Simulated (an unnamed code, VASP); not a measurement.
# Ni2SbTe in VASP and in the unnamed code

INCAR

```
SYSTEM = Ni2SbTe
  PREC = Accurate
  ENCUT = 520
  EDIFF = 1E-6
  ISMEAR = -1
  SIGMA = 0.05
  LREAL = .FALSE.
  LASPH = .TRUE.
  NELM = 150
  ALGO = Normal
  ISIF = 2
  LWAVE = .FALSE.
  LCHARG = .FALSE.
  ISPIN = 2
  MAGMOM = 0 0 0.75 0.75
  LORBIT = 11
  NUPDOWN = 1.5
  LMAXMIX = 4
  GGA = PE
  NBANDS = 28
```

The input KPOINTS:

```
regular mesh
0
G
  7 7 5
  0 0 0
```

POSCAR

```
Ni2SbTe
1.0
    3.9656228857      0.0000000000      0.0000000000
   -1.9828114428      3.4343301608      0.0000000000
    0.0000000000      0.0000000000      5.2034824400
Te Sb Ni
1 1 2
Direct
    0.3333333333      0.6666666667      0.0000000000
    0.6666666667      0.3333333333      0.5000000000
    0.0000000000      0.0000000000      0.2531824000
    0.0000000000      0.0000000000      0.7468176000
```

input.yaml

```yaml
crystal:
  lattice:
    - [3.9656228857, 0.0, 0.0]
    - [-1.9828114428, 3.4343301608, 0.0]
    - [0.0, 0.0, 5.20348244]
  atoms:
    - { symbol: Te, position: [0.3333333333, 0.6666666667, 0.0] }
    - { symbol: Sb, position: [0.6666666667, 0.3333333333, 0.5] }
    - { symbol: Ni, position: [0.0, 0.0, 0.2531824], spin: 0.75 }
    - { symbol: Ni, position: [0.0, 0.0, 0.7468176], spin: 0.75 }
hamiltonian:
  xc: pbe
  pseudopotentials: { kind: paw }
magnetization:
  spin_polarized: true
  initial_magnetization: 1.5
  spin_locking: { lock_magnetization: hard }
kpoints:
  mp_grid: { grid: [7, 7, 5] }
scf:
  occupations: { method: fermi_dirac, width: 0.05 }
  lower_state_search: "off"
output:
  forces: true
  stress: true
  eigenvalues: true
  write_density: true
  write_potential: true
  elf: true
  volumetric_format: npy
```

Alike in both runs: task single point; functional PBE; k mesh 7 × 7 × 5; occupations fermi-dirac, width 0.05 eV; collinear spin; fixed moment 1.5 μB.

|  | VASP | unnamed code |
| --- | --- | --- |
| version | VASP 6.6.1 | unnamed code |
| potentials or method | VASP PAW PBE potentials, release 64 (Te, Sb, Ni) | unnamed-code PAW |
| plane-wave cutoff (eV) | 520 | 420 |
| valence electrons in the cell | 31 | 67 |

```tsv
	VASP	unnamed code	unnamed code less VASP
pressure (GPa)	4.2	4.4	+0.17
traceless stress, the component that is largest in VASP (GPa)	-1.01	-1.09	-0.081
rms of the force components (eV/Å)	0.034	0.034	+0.0004
net moment per atom (μB)	0.38	0.38	0.000
size of the moment on the site where the two differ most (μB)	0.16	0.14	-0.023
```

Site moments also hang on the region over which each program counts them. Atom by atom the forces differ by 0.000 eV/Å (rms over components). VASP's potentials hold 31 valence electrons a cell and the unnamed code's 67, so a difference there can come from the potentials and not from the codes.

Neither program's run includes spin-orbit coupling.

Run times:

- unnamed code: 10 s of wall time on 2 threads of an Arm Neoverse V2, started by `dft run input.yaml --threads 2 --pin off --max-ram 5632MiB --backend cpu --events-out ev --progress --plain --runs-dir out`.

Each run was timed once on a shared host, so it is rough. A run may also have computed things that aren't shown. The unnamed code was a development build.
